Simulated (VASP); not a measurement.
# MgZn15O16 (P1) in VASP: single point with PBEsol

Aim: the single point of MgZn15O16 with PBEsol.

All numbers are computed with VASP 6.6.1; they aren't measurements. Logs are shortened: lines on timing, memory, paths and dates and some standing lists are left out, and cuts for length are marked.

### Step 1. The cell of the first run

The typed cell holds 64 atoms: a = 8.524 Å, b = 8.524 Å, c = 8.524 Å, α = 90.00°, β = 90.00°, γ = 90.00°.

### Step 2. Single point, PBEsol

Contents of INCAR:

```
SYSTEM = MgZn15O16
ALGO     = Normal         ! electronic algorithm
EDIFF    = 1E-7           ! SCF threshold, eV
ENCUT    = 520            ! plane-wave cutoff, eV
GGA      = PS             ! functional
ISIF     = 2              ! what is computed and relaxed
ISMEAR   = -1             ! smearing method
ISYM     = 0            
LASPH    = .True.         ! aspherical terms in the spheres
LCHARG   = .False.        ! write CHGCAR
LREAL    = Auto         
LWAVE    = .False.        ! write WAVECAR
NBANDS   = 316            ! bands
NELM     = 80             ! most SCF steps
PREC     = Accurate       ! precision mode
SIGMA    = 0.05           ! smearing width, eV
```

Contents of KPOINTS:

```
Automatic mesh
0
Gamma
  1 1 1
  0.25 0.25 0.25
```

Contents of POSCAR:

```
MgZn15O16
1.0
    8.5243307140      0.0000000000      0.0000000000
    0.0000000000      8.5243307140      0.0000000000
    0.0000000000      0.0000000000      8.5243307140
O Zn Mg
32 30 2
Direct
    0.2503510000      0.9993140000      0.0002450000
    0.2490740000      0.9993400000      0.5005420000
    0.2504650000      0.4994080000      0.0004250000
    0.2503570000      0.4993460000      0.5004290000
    0.7505670000      0.9991810000      0.0003620000
    0.7522610000      0.9974630000      0.5002110000
    0.7504630000      0.4994730000      0.0003600000
    0.7506410000      0.5009840000      0.5004100000
    0.0004130000      0.2494650000      0.0001070000
    0.0004540000      0.2475960000      0.5003850000
    0.0003570000      0.7493250000      0.0001730000
    0.9986440000      0.7513880000      0.5005380000
    0.5005200000      0.2494460000      0.0005390000
    0.5005510000      0.2493040000      0.5001810000
    0.5005440000      0.7493870000      0.0004660000
    0.5021050000      0.7494250000      0.5004300000
    0.0010140000      0.9996230000      0.2519280000
    0.0005110000      0.9995180000      0.7487800000
    0.0006350000      0.4994730000      0.2503870000
    0.0006190000      0.4991400000      0.7503710000
    0.5001840000      0.9995750000      0.2501910000
    0.5004780000      0.9995560000      0.7505570000
    0.5003380000      0.4992750000      0.2504410000
    0.5003160000      0.4992380000      0.7504480000
    0.2504230000      0.2495790000      0.2502270000
    0.2508600000      0.2495590000      0.7505630000
    0.2507050000      0.7493820000      0.2505030000
    0.2506760000      0.7492050000      0.7504650000
    0.7506090000      0.2495400000      0.2502010000
    0.7501820000      0.2494700000      0.7503820000
    0.7504120000      0.7493980000      0.2520140000
    0.7501300000      0.7489390000      0.7486720000
    0.0005000000      0.9994390000      0.0003320000
    0.0004940000      0.4993460000      0.0003070000
    0.0006310000      0.4993310000      0.5003150000
    0.5003990000      0.9993250000      0.0002740000
    0.5005270000      0.9993780000      0.5004520000
    0.5003570000      0.4993600000      0.0002860000
    0.5002700000      0.4991370000      0.5004620000
    0.2505260000      0.2493660000      0.0004180000
    0.2506930000      0.2495350000      0.5003370000
    0.2503810000      0.7493640000      0.0005300000
    0.2505520000      0.7492460000      0.5004110000
    0.7503520000      0.2492270000      0.0002070000
    0.7504420000      0.2494910000      0.5003510000
    0.7504380000      0.7493310000      0.0002740000
    0.2506470000      0.9994510000      0.2502420000
    0.2506300000      0.9993820000      0.7505070000
    0.2505930000      0.4994290000      0.2502600000
    0.2503910000      0.4994380000      0.7505140000
    0.7504070000      0.9994970000      0.2503990000
    0.7505800000      0.9992760000      0.7501920000
    0.7502960000      0.4992040000      0.2500830000
    0.7504010000      0.4991770000      0.7505380000
    0.0004760000      0.2496320000      0.2500970000
    0.0005720000      0.2495060000      0.7503770000
    0.0004020000      0.7495080000      0.2504110000
    0.0004320000      0.7493040000      0.7502830000
    0.5004840000      0.2493430000      0.2502600000
    0.5004360000      0.2493540000      0.7504460000
    0.5004770000      0.7494350000      0.2500910000
    0.5003160000      0.7493610000      0.7504920000
    0.0011860000      0.9999990000      0.5003080000
    0.7498150000      0.7485910000      0.5003090000
```

Potentials or basis: VASP PAW PBE potentials, release 64 (O, Zn, Mg).

The run is started by

```bash
cat potpaw_PBE.64/O/POTCAR potpaw_PBE.64/Zn/POTCAR potpaw_PBE.64/Mg/POTCAR > POTCAR
mpirun -np 1 vasp_std > vasp.out
```

OUTCAR:

```text
SYSTEM = MgZn15O16
   EDIFF = 1E-7
   ENCUT = 520
   GGA = PS
   ISIF = 2
   ISMEAR = -1
   ISYM = 0
   LASPH = .True.
   LREAL = Auto
   NELM = 80
   PREC = Accurate

 ion  position               nearest neighbor table
   1  0.250  0.999  0.000-  48 2.13  33 2.13  42 2.13  47 2.13  36 2.13  40 2.13
   2  0.249  0.999  0.501-  63 2.11  48 2.13  43 2.13  41 2.13  47 2.13  37 2.14
   3  0.250  0.499  0.000-  49 2.13  38 2.13  50 2.13  42 2.13  34 2.13  40 2.13
   4  0.250  0.499  0.500-  35 2.13  41 2.13  43 2.13  39 2.13  50 2.13  49 2.13
   5  0.751  0.999  0.000-  46 2.13  33 2.13  51 2.13  44 2.13  36 2.13  52 2.13
   6  0.752  0.997  0.500-  64 2.12  63 2.12  51 2.13  52 2.13  37 2.15  45 2.15
[... 73 lines left out ...]
                            34 3.01  54 3.01  35 3.01  40 3.01  33 3.01  44 3.01  45 3.01  41 3.01
  57  0.000  0.750  0.250-  31 2.13  19 2.13  17 2.13  12 2.13  11 2.13  27 2.13  42 3.01  51 3.01
                            33 3.01  35 3.01  46 3.01  43 3.01  47 3.01  34 3.02  49 3.02  63 3.02
  58  0.000  0.749  0.750-  12 2.13  11 2.13  20 2.13  18 2.13  28 2.13  32 2.13  52 3.01  50 3.01
                            35 3.01  34 3.01  46 3.01  43 3.01  54 3.01  33 3.01  42 3.01  48 3.02
  59  0.500  0.249  0.250-  13 2.13  21 2.13  14 2.13  23 2.13  25 2.13  29 2.13  53 3.01  47 3.01
                            51 3.01  40 3.01  41 3.01  44 3.01  49 3.01  38 3.01  39 3.01  36 3.01
  60  0.500  0.249  0.750-  26 2.13  30 2.13  22 2.13  24 2.13  13 2.13  14 2.13  44 3.01  39 3.01
                            48 3.01  54 3.01  38 3.01  41 3.01  36 3.01  40 3.01  37 3.01  45 3.01
  61  0.500  0.749  0.250-  15 2.13  27 2.13  31 2.13  21 2.13  23 2.13  16 2.13  64 3.01  42 3.01
                            36 3.01  46 3.01  47 3.01  38 3.01  49 3.01  51 3.01  53 3.01  43 3.02
  62  0.500  0.749  0.750-  28 2.13  32 2.13  15 2.13  16 2.13  24 2.13  22 2.13  64 3.01  48 3.01
                            36 3.01  38 3.01  43 3.01  50 3.01  46 3.01  42 3.01  37 3.01  52 3.01
  63  0.001  1.000  0.500-  10 2.11   2 2.11  17 2.12  18 2.12  12 2.12   6 2.12  41 3.01  47 3.01
                            56 3.01  48 3.01  55 3.01  43 3.01  45 3.02  57 3.02  52 3.02  58 3.02
  64  0.750  0.749  0.500-   8 2.11  16 2.11  31 2.12  32 2.12  12 2.12   6 2.12  39 3.01  61 3.01
                            53 3.01  54 3.01  62 3.01  37 3.01  35 3.01  57 3.02  52 3.02  58 3.02

IMPORTANT INFORMATION: All symmetrisations will be switched off!
NOSYMM: (Re-)initialisation of all symmetry stuff for point group C_1.

----------------------------------------------------------------------------------------

                                     Primitive cell

  volume of cell :     619.4138

  direct lattice vectors                    reciprocal lattice vectors
     8.524330714  0.000000000  0.000000000     0.117311263  0.000000000  0.000000000
     0.000000000  8.524330714  0.000000000     0.000000000  0.117311263  0.000000000
     0.000000000  0.000000000  8.524330714     0.000000000  0.000000000  0.117311263

  length of vectors
     8.524330714  8.524330714  8.524330714     0.117311263  0.117311263  0.117311263

  position of ions in fractional coordinates (direct lattice)
     0.250351000  0.999314000  0.000245000
     0.249074000  0.999340000  0.500542000
     0.250465000  0.499408000  0.000425000
     0.250357000  0.499346000  0.500429000
     0.750567000  0.999181000  0.000362000
     0.752261000  0.997463000  0.500211000
[... 56 lines left out ...]
     0.001186000  0.999999000  0.500308000
     0.749815000  0.748591000  0.500309000

  ion indices of the primitive-cell ions
   primitive index   ion index
                 1           1
                 2           2
                 3           3
                 4           4
                 5           5
                 6           6
[... 56 lines left out ...]
                63          63
                64          64

----------------------------------------------------------------------------------------

 KPOINTS: Automatic mesh

Automatic generation of k-mesh.
 Grid dimensions read from file:
 generate k-points for:    1    1    1

 Generating k-lattice:

  Cartesian coordinates                     Fractional coordinates (reciprocal lattice)
     0.117311263  0.000000000  0.000000000     1.000000000  0.000000000  0.000000000
     0.000000000  0.117311263  0.000000000     0.000000000  1.000000000  0.000000000
     0.000000000  0.000000000  0.117311263     0.000000000  0.000000000  1.000000000

  Length of vectors
     0.117311263  0.117311263  0.117311263

  Shift w.r.t. Gamma in fractional coordinates (k-lattice)
     0.250000000  0.250000000  0.250000000

 Subroutine IBZKPT returns following result:
 ===========================================

 Found      4 irreducible k-points:

 Following reciprocal coordinates:
            Coordinates               Weight
  0.250000  0.250000  0.250000      2.000000
 -0.250000  0.250000  0.250000      2.000000
 -0.250000 -0.250000  0.250000      2.000000
  0.250000 -0.250000  0.250000      2.000000
   k-points           NKPTS =      4   k-points in BZ     NKDIM =      4   number of bands    NBANDS=    316
   number of dos      NEDOS =    301   number of ions     NIONS =     64
   total plane-waves  NPLWV = 262144
   dimension x,y,z NGX =    64 NGY =   64 NGZ =   64
   dimension x,y,z NGXF=   128 NGYF=  128 NGZF=  128
   ions per type =              32  30   2
   NGX,Y,Z   is equivalent  to a cutoff of  12.48, 12.48, 12.48 a.u.
   NGXF,Y,Z  is equivalent  to a cutoff of  24.96, 24.96, 24.96 a.u.
 SYSTEM =  MgZn15O16
   PREC   = accura    normal or accurate (medium, high low for compatibility)
   ISTART =      0    job   : 0-new  1-cont  2-samecut
   ICHARG =      2    charge: 1-file 2-atom 10-const
   ISPIN  =      1    spin polarized calculation?
   LNONCOLLINEAR =      F non collinear calculations
   LSORBIT =      F    spin-orbit coupling
   LASPH  =      T    aspherical Exc in radial PAW
   ENCUT  =  520.0 eV  38.22 Ry    6.18 a.u.  15.85 15.85 15.85*2*pi/ulx,y,z
   NELM   =     80;   NELMIN=  2; NELMDL= -5     # of ELM steps
   EDIFF  = 0.1E-06   stopping-criterion for ELM
   LREAL  =      T    real-space projection
   EDIFFG = 0.1E-05   stopping-criterion for IOM
   NSW    =      0    number of steps for IOM
   IBRION =     -1    ionic relax: 0-MD 1-quasi-New 2-CG
   NFREE  =      0    steps in history (QN), initial steepest desc. (CG)
   ISIF   =      2    stress and relaxation
   ISYM   =      0    0-nonsym 1-usesym 2-fastsym
   POTIM  = 0.5000    time-step for ionic-motion
   TEBEG  =    0.0;   TEEND  =   0.0 temperature during run
   PSTRESS=    0.0 pullay stress
   NELECT =     556.0000    total number of electrons
   NUPDOWN=      -1.0000    fix difference up-down
   EMIN   =  10.00;   EMAX   =-10.00  energy-range for DOS
   EFERMI =   0.00;   METHOD = LEGACY
   ISMEAR =    -1;   SIGMA  =   0.05  broadening in eV -4-tet -1-fermi 0-gaus
   EFERMI_NEDOS =   21; number of points for ismear=-14 and -15
   IALGO  =     38    algorithm
   IMIX   =      4    mixing-type and parameters
     AMIX     =   0.40;   BMIX     =  1.00
     AMIX_MAG =   1.60;   BMIX_MAG =  1.00
  volume/ion in A,a.u.               =       9.68        65.31
  Fermi-wavevector in a.u.,A,eV,Ry     =   1.579208  2.984271 33.931562  2.493899
  Thomas-Fermi vector in A             =   2.679623
   LORBIT       =      0    0 simple, 1 ext, 2 COOP (PROOUT), +10 PAW based schemes
   GGA     = PS    functional components
   LHFCALC =     F    Hartree Fock is set to
   AEXX    =    0.0000 exact exchange contribution
   IVDW    =     0    specifies the selected vdW correction
   LEPSILON=     F    determine dielectric tensor
   LRPA    =     F    only Hartree local field effects (RPA)
 non-spin polarized calculation
  energy-cutoff  :      520.00
  volume of cell :      619.41
 maximum number of plane-waves:     16725
   NGX = 31   NGY = 31   NGZ = 31

 number of electron     556.0000920 magnetization

 Free energy of the ion-electron system (eV)
  ---------------------------------------------------
  ext. energy  EPLUGINS =         0.00000000
  ---------------------------------------------------
  free energy    TOTEN  =      -309.68220409 eV

  energy without entropy =     -309.68220409  energy(sigma->0) =     -309.68220409

 E-fermi :   3.8816     XC(G=0): -12.5224

 val. band max:        2.6487546930   @ k =   0.2500   0.2500   0.2500
 cond. band min:       5.0365079920   @ k =  -0.2500  -0.2500   0.2500
 fundamental gap:      2.3877532990
 Fermi energy:         3.8815769767

 k-point     1 :       0.2500    0.2500    0.2500
  band No.  band energies     occupation
      1     -15.6797      2.00000
      2     -15.2818      2.00000
      3     -15.2745      2.00000
      4     -15.2395      2.00000
      5     -14.9387      2.00000
      6     -14.9330      2.00000
[... 1161 lines left out ...]
    289       8.0135      0.00000
    290       8.3135      0.00000
 [bands above 290 left out]

------------------------ aborting loop because EDIFF is reached ----------------------------------------

  FORCE on cell =-STRESS in cart. coord.  units (eV):
  Direction    XX          YY          ZZ          XY          YZ          ZX
  --------------------------------------------------------------------------------------
  -------------------------------------------------------------------------------------
  Total        4.3864599      4.4100008      4.3364865      0.1226050     -0.0039552      0.0056051
  in kB       11.3460287     11.4069195     11.2167674      0.3171304     -0.0102305      0.0144981
  external PRESSURE =      11.3232386 kB  Pullay stress =       0.0000000 kB

 VOLUME and BASIS-vectors are now :
 -----------------------------------------------------------------------------
  energy-cutoff  :      520.00
  volume of cell :      619.41
      direct lattice vectors                 reciprocal lattice vectors
     8.524330714  0.000000000  0.000000000     0.117311263  0.000000000  0.000000000
     0.000000000  8.524330714  0.000000000     0.000000000  0.117311263  0.000000000
     0.000000000  0.000000000  8.524330714     0.000000000  0.000000000  0.117311263

 POSITION                                       TOTAL-FORCE (eV/Angst)
 -----------------------------------------------------------------------------------
      2.13407      8.51848      0.00209         0.001088      0.002958     -0.000129
      2.12319      8.51870      4.26679        -0.045831      0.007104     -0.002442
      2.13505      4.25712      0.00362        -0.000279      0.004197      0.000126
      2.13413      4.25659      4.26582        -0.002240      0.006999     -0.003422
      6.39808      8.51735      0.00309         0.001673      0.005288      0.001001
      6.41252      8.50270      4.26396         0.070720     -0.063433      0.005700
[... 56 lines left out ...]
      0.01011      8.52432      4.26479        -0.010958     -0.011705      0.003246
      6.39167      6.38124      4.26480         0.013513      0.015297      0.003547
 -----------------------------------------------------------------------------------
    total drift:                               -0.047353      0.064766     -0.047799

  FREE ENERGIE OF THE ION-ELECTRON SYSTEM (eV)
  ---------------------------------------------------
  free  energy   TOTEN  =      -309.6822040915 eV

  energy  without entropy=     -309.6822040911  energy(sigma->0) =     -309.68220409
```

Run time: 77 min. Hardware: 1 thread of Intel Xeon 8259CL, shared host; peak memory 0.9 GiB.

Results:

- Free energy: -309.6822 eV
- Pressure: 1.1 GPa
- Largest force: 0.095 eV/Å
- Band gap on the k mesh: 2.39 eV

Forces on the atoms (eV/Å):
```
O    0.001  0.003  0.000
O   -0.046  0.007 -0.002
O    0.000  0.004  0.000
O   -0.002  0.007 -0.003
O    0.002  0.005  0.001
O    0.071 -0.063  0.006
O   -0.004 -0.002  0.003
O   -0.008  0.034 -0.011
O    0.001 -0.007  0.008
O    0.002 -0.034  0.001
O    0.002  0.008  0.008
O   -0.061  0.056 -0.007
O   -0.002 -0.002 -0.003
O    0.005 -0.003  0.002
O   -0.005 -0.001 -0.005
O    0.038 -0.004 -0.008
O   -0.016 -0.002  0.041
O    0.006  0.007 -0.045
O   -0.005 -0.002 -0.003
O   -0.002  0.006 -0.005
O    0.009 -0.001  0.006
O    0.000 -0.002 -0.006
O    0.002  0.002 -0.007
O   -0.003 -0.001 -0.001
O    0.006  0.000  0.000
O   -0.011 -0.003 -0.005
O   -0.010 -0.005 -0.009
O   -0.005  0.005 -0.002
O   -0.008 -0.005  0.004
O    0.004 -0.002 -0.003
O   -0.007 -0.011  0.039
O    0.005  0.015 -0.038
Zn  -0.001 -0.003  0.001
Zn   0.000  0.003  0.005
Zn  -0.006  0.004 -0.001
Zn   0.007  0.004  0.003
Zn   0.001 -0.001 -0.004
Zn   0.003 -0.002  0.003
Zn   0.004  0.006 -0.001
Zn   0.000  0.002 -0.002
Zn  -0.003 -0.004  0.002
Zn   0.000 -0.003 -0.005
Zn  -0.002  0.004 -0.001
Zn   0.004  0.003  0.002
Zn   0.003 -0.007  0.000
Zn   0.004  0.000  0.002
Zn  -0.001  0.001  0.001
Zn  -0.004  0.001  0.002
Zn  -0.004 -0.001  0.002
Zn   0.007 -0.006  0.002
Zn   0.009 -0.007 -0.002
Zn  -0.002 -0.002  0.004
Zn   0.009  0.007  0.005
Zn   0.001  0.001  0.000
Zn   0.006 -0.003  0.002
Zn   0.001 -0.004  0.005
Zn   0.004 -0.004  0.000
Zn   0.000  0.003  0.001
Zn  -0.002  0.003 -0.001
Zn   0.001  0.003  0.002
Zn  -0.002 -0.005  0.010
Zn   0.002 -0.005  0.003
Mg  -0.011 -0.012  0.003
Mg   0.014  0.015  0.004
```

Levels at points of the mesh, in eV from the valence-band top:
```csv
k point,band 275,band 276,band 277,band 278,band 279,band 280,band 281,band 282
"(0.25, 0.25, 0.25)",-0.10,-0.03,-0.02,0.00,2.39,4.25,4.27,4.37
```

Caveat: the PAW data sets were made with another functional, which shifts forces and pressure a little; a shifted mesh leaves out Γ, where band edges can lie. A k mesh can miss the band edges.
